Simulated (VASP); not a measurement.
Set up this calculation in VASP 6.6.1, as the native input.

| Quantity | Value |
| --- | --- |
| Task | single point |
| Functional | PBE |
| Potentials or basis | VASP PAW PBE potentials, release 64 (Si, Cl) |
| Cutoff | 500 eV |
| k mesh | 4 × 4 × 4 |
| Occupations | gaussian, width 0.2 eV |
| Spin | no spin polarisation |
| Dipole correction | no |
| Further INCAR settings | ALGO = Normal; EDIFF = 1e-06; NBANDS = 20 |

The structure of Si4Cl lies in POSCAR:

```
Si4Cl
1.0
    2.7001921873     -5.0661647568     -0.0766724215
    2.7001921873      5.0661647568     -0.0766724215
   -1.4321622106      0.0000000000      3.5612885901
Si Cl
4 1
Direct
    0.1963059408      0.9600541066      0.8499453200
    0.9600541066      0.1963059408      0.8499453200
    0.1561397488      0.6949584657      0.2519038131
    0.6949584657      0.1561397488      0.2519038131
    0.5170808281      0.5170808281      0.6341531640
```

The cell was generated, and may not be a known phase.

The input as run:

INCAR

```
PREC = Accurate
ENCUT = 500
EDIFF = 1E-6
ISMEAR = 0
SIGMA = 0.2
LREAL = F
LASPH = T
NELM = 120
ALGO = Normal
ISIF = 2
LWAVE = F
LCHARG = F
GGA = PE
NBANDS = 20
GGA_COMPAT = F
```

KPOINTS

```
regular mesh
0
Gamma
  4 4 4
```

Potentials or basis: VASP PAW PBE potentials, release 64 (Si, Cl).

Run with:

```bash
$ cat potpaw_PBE.64/Si/POTCAR potpaw_PBE.64/Cl/POTCAR > POTCAR
$ mpirun -np 1 vasp_std > vasp.out
```

Results of the run:

- Pressure: 0.1 GPa
- Largest force: 0.065 eV/Å
- Band gap on the k mesh: zero (an odd number of electrons rules out a gap without spin polarisation)

Caveat: the k points lie up to 0.45 Å⁻¹ apart, too coarse for converged energies and pressures of a metal; an odd number of electrons without spin polarisation forces a metal; a magnetic or distorted state may lie lower.

Wall time 34 s on 1 thread of Intel Xeon 8481C (shared host), peak memory 0.22 GiB.
